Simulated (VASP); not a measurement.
# Mn (P6/mmm) in VASP: notebook, part 2 of 2

VASP 6.6.1. Earlier steps stand in the parts before.

## Step 3: Single point, PBEsol

This run uses another cell than the first one, of 10.38 Å³/atom.

INCAR

```
PREC     = Accurate       # precision mode
ENCUT    = 520            # plane-wave cutoff, eV
EDIFF    = 1E-6           # SCF threshold, eV
ISMEAR   = 0              # smearing method
SIGMA    = 0.1            # smearing width, eV
LREAL    = False          # projectors in reciprocal space
LASPH    = True           # aspherical terms in the spheres
NELM     = 100            # most SCF steps
ALGO     = Normal         # electronic algorithm
ISIF     = 2              # what is computed and relaxed
LWAVE    = False          # write WAVECAR
LCHARG   = False          # write CHGCAR
GGA      = PS             # functional
NBANDS   = 26             # bands
```

KPOINTS

```
Automatic mesh
0
Gamma
  15 15 18
```

POSCAR

```
Mn
1.0
    3.8520834713      0.0000000000      0.0000000000
   -1.9260417356      3.3360021436      0.0000000000
    0.0000000000      0.0000000000      2.4243543901
Mn
3
Direct
    0.0000000000      0.0000000000      0.0000000000
    0.3333333333      0.6666666667      0.5000000000
    0.6666666667      0.3333333333      0.5000000000
```

Potentials or basis: VASP PAW PBE potentials, release 64 (Mn_pv).

The run is started by

```
$ cat potpaw_PBE.64/Mn_pv/POTCAR > POTCAR
$ mpirun -np 1 vasp_std > vasp.out
```

OUTCAR:

```text
PREC = Accurate
   ENCUT = 520
   EDIFF = 1E-6
   ISMEAR = 0
   LREAL = False
   LASPH = True
   NELM = 100
   ISIF = 2
   GGA = PS

 ion  position               nearest neighbor table
   1  0.000  0.000  0.000-   2 2.53   3 2.53   2 2.53   3 2.53   2 2.53   2 2.53   3 2.53   3 2.53
                             3 2.53   3 2.53   2 2.53   2 2.53
   2  0.333  0.667  0.500-   3 2.22   3 2.22   3 2.22   1 2.53   1 2.53   1 2.53   1 2.53   1 2.53
                             1 2.53
   3  0.667  0.333  0.500-   2 2.22   2 2.22   2 2.22   1 2.53   1 2.53   1 2.53   1 2.53   1 2.53
                             1 2.53

  LATTYP: Found a hexagonal cell.
 ALAT       =     3.8520834713
 C/A-ratio  =     0.6293618527

  Lattice vectors:

 A1 = (   3.8520834713,   0.0000000000,   0.0000000000)
 A2 = (  -1.9260417356,   3.3360021436,   0.0000000000)
 A3 = (   0.0000000000,   0.0000000000,   2.4243543901)

Analysis of symmetry for initial positions (statically):
=====================================================================
 Subroutine PRICEL returns:
 Original cell was already a primitive cell.

 Routine SETGRP: Setting up the symmetry group for a
 hexagonal supercell.

 Subroutine GETGRP returns: Found 24 space group operations
[... 170 lines left out ...]
 val. band max:       10.7325795898   @ k =   0.2000   0.2000   0.3889
 cond. band min:      10.7341447311   @ k =   0.0000   0.0000   0.1111
 fundamental gap:      0.0015651414
 Fermi energy:        10.7327213920

 k-point     1 :       0.0000    0.0000    0.0000
  band No.  band energies     occupation
      1     -37.3961      2.00000
      2     -37.3961      2.00000
      3     -37.0235      2.00000
      4     -37.0235      2.00000
      5     -36.8857      2.00000
      6     -36.6727      2.00000
[... 685 lines left out ...]
     25      12.3475      0.00000
     26      12.3624      0.00000

 [... further k-points ...]

------------------------ aborting loop because EDIFF is reached ----------------------------------------

  FORCE on cell =-STRESS in cart. coord.  units (eV):
  Direction    XX          YY          ZZ          XY          YZ          ZX
  --------------------------------------------------------------------------------------
  -------------------------------------------------------------------------------------
  Total        0.0464997      0.0464997      0.0132818      0.0000000      0.0000000     -0.0000000
  in kB        2.3913487      2.3913487      0.6830436      0.0000000      0.0000000     -0.0000000
  external PRESSURE =       1.8219136 kB  Pullay stress =       0.0000000 kB

 VOLUME and BASIS-vectors are now :
 -----------------------------------------------------------------------------
  energy-cutoff  :      520.00
  volume of cell :       31.15
      direct lattice vectors                 reciprocal lattice vectors
     3.852083471  0.000000000  0.000000000     0.259599774  0.149880000  0.000000000
    -1.926041736  3.336002144  0.000000000     0.000000000  0.299759999  0.000000000
     0.000000000  0.000000000  2.424354390     0.000000000  0.000000000  0.412480949

 POSITION                                       TOTAL-FORCE (eV/Angst)
 -----------------------------------------------------------------------------------
      0.00000      0.00000      0.00000         0.000000      0.000000      0.000000
     -0.00000      2.22400      1.21218         0.000000     -0.000000     -0.000000
      1.92604      1.11200      1.21218        -0.000000      0.000000      0.000000
 -----------------------------------------------------------------------------------
    total drift:                               -0.000000      0.000000      0.000000

  FREE ENERGIE OF THE ION-ELECTRON SYSTEM (eV)
  ---------------------------------------------------
  free  energy   TOTEN  =       -28.9919134112 eV

  energy  without entropy=      -28.9753331181  energy(sigma->0) =      -28.98362326
```

OSZICAR:

```text
N       E                     dE             d eps       ncg     rms          rms(c)
DAV:   1     0.428949471025E+03    0.42895E+03   -0.22405E+04 14696   0.208E+03
DAV:   2    -0.100018745254E+02   -0.43895E+03   -0.42850E+03 14170   0.556E+02
DAV:   3    -0.338011671040E+02   -0.23799E+02   -0.22930E+02 14860   0.146E+02
DAV:   4    -0.343106836027E+02   -0.50952E+00   -0.50684E+00 15306   0.219E+01
DAV:   5    -0.343194900773E+02   -0.88065E-02   -0.88055E-02 14840   0.301E+00    0.251E+01
DAV:   6    -0.297627637313E+02    0.45567E+01   -0.40188E+01 14598   0.647E+01    0.118E+01
DAV:   7    -0.377251297072E+02   -0.79624E+01   -0.63857E+01 17630   0.748E+01    0.392E+01
DAV:   8    -0.290421814912E+02    0.86829E+01   -0.48868E+01 16632   0.351E+01    0.259E+00
DAV:   9    -0.290212980914E+02    0.20883E-01   -0.46664E-01 14638   0.578E+00    0.149E+00
DAV:  10    -0.289952797290E+02    0.26018E-01   -0.12790E-01 15194   0.306E+00    0.848E-01
DAV:  11    -0.289920989755E+02    0.31808E-02   -0.90106E-03 14290   0.115E+00    0.277E-01
DAV:  12    -0.289919771774E+02    0.12180E-03   -0.47636E-04 15100   0.237E-01    0.163E-01
DAV:  13    -0.289919274413E+02    0.49736E-04   -0.11341E-04 14712   0.107E-01    0.527E-02
DAV:  14    -0.289919168995E+02    0.10542E-04   -0.20270E-05 14916   0.434E-02    0.264E-02
DAV:  15    -0.289919140252E+02    0.28743E-05   -0.61417E-06 12196   0.240E-02    0.961E-03
DAV:  16    -0.289919134112E+02    0.61408E-06   -0.50969E-07  7168   0.754E-03
   1 F= -.28991913E+02 E0= -.28983623E+02  d E =-.165803E-01
```

stdout:

```text
POSCAR found type information on POSCAR Mn
 POSCAR found :  1 types and       3 ions
 scaLAPACK will be used
 -----------------------------------------------------------------------------
|                                                                             |
|                                                                             |
|     You enforced a specific xc type in the INCAR file but a different       |
|     I HOPE YOU KNOW WHAT YOU ARE DOING!                                     |
|                                                                             |
 -----------------------------------------------------------------------------

 LDA part: xc-table for (Slater+PW92), standard interpolation
 POSCAR, INCAR and KPOINTS ok, starting setup
 FFT: planning ... GRIDC
 FFT: planning ... GRID_SOFT
 FFT: planning ... GRID
 WAVECAR not read
 entering main loop
```

Run time: 4.7 min. Hardware: 1 thread of Intel Xeon Platinum 8259CL at 2.50GHz (Skylake/Cascade Lake), shared host; peak memory 0.27 GiB.

What came out:

```yaml
Free_energy: -28.9919 eV
Pressure: 0.2 GPa
Band_gap_on_the_k_mesh: zero (an odd number of electrons rules out a gap without spin polarisation)
```

Stress tensor (GPa, compression positive):
```
0.24 0.00 0.00
0.00 0.24 0.00
0.00 0.00 0.07
```

Caveat: the PAW data sets were made with another functional, which shifts forces and pressure a little; the run has no spin polarisation. Spin polarisation is off, so any magnetic state and its effect on volume and gap are missing.
